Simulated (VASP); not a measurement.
BaO, 8 atoms in the cell. The typed cell holds 8 atoms: a = 7.778 Å, b = 7.778 Å, c = 3.889 Å, α = 60.00°, β = 60.00°, γ = 60.00°. 

- Program: VASP 6.6.1
- Task: single point
- Functional: LDA
- Potentials or basis: VASP PAW LDA potentials, release 64 (Ba_sv, O)
- Cutoff: 520 eV
- k mesh: 2 × 2 × 2
- Occupations: methfessel-paxton, width 0.05 eV
- Spin: no spin polarisation
- Dipole correction: no
- Further INCAR settings: ALGO = Normal; EDIFF = 1e-06; NBANDS = 42

Potentials or basis: VASP PAW LDA potentials, release 64 (Ba_sv, O).

The run is started by

```console
$ cat potpaw_LDA.64/Ba_sv/POTCAR potpaw_LDA.64/O/POTCAR > POTCAR
$ mpirun -np 1 vasp_std > vasp.out
```

Hardware: 1 thread of Intel(R) Xeon(R) Platinum 8259CL CPU @ 2.50GHz (Skylake/Cascade Lake), on a shared host.

Task: Estimate the wall time of this run.

Result: Wall time 78 s on 1 thread of Intel(R) Xeon(R) Platinum 8259CL CPU @ 2.50GHz (Skylake/Cascade Lake), with other jobs on the host, peak memory 0.26 GiB. Counts: scf iterations 15, k points 8.
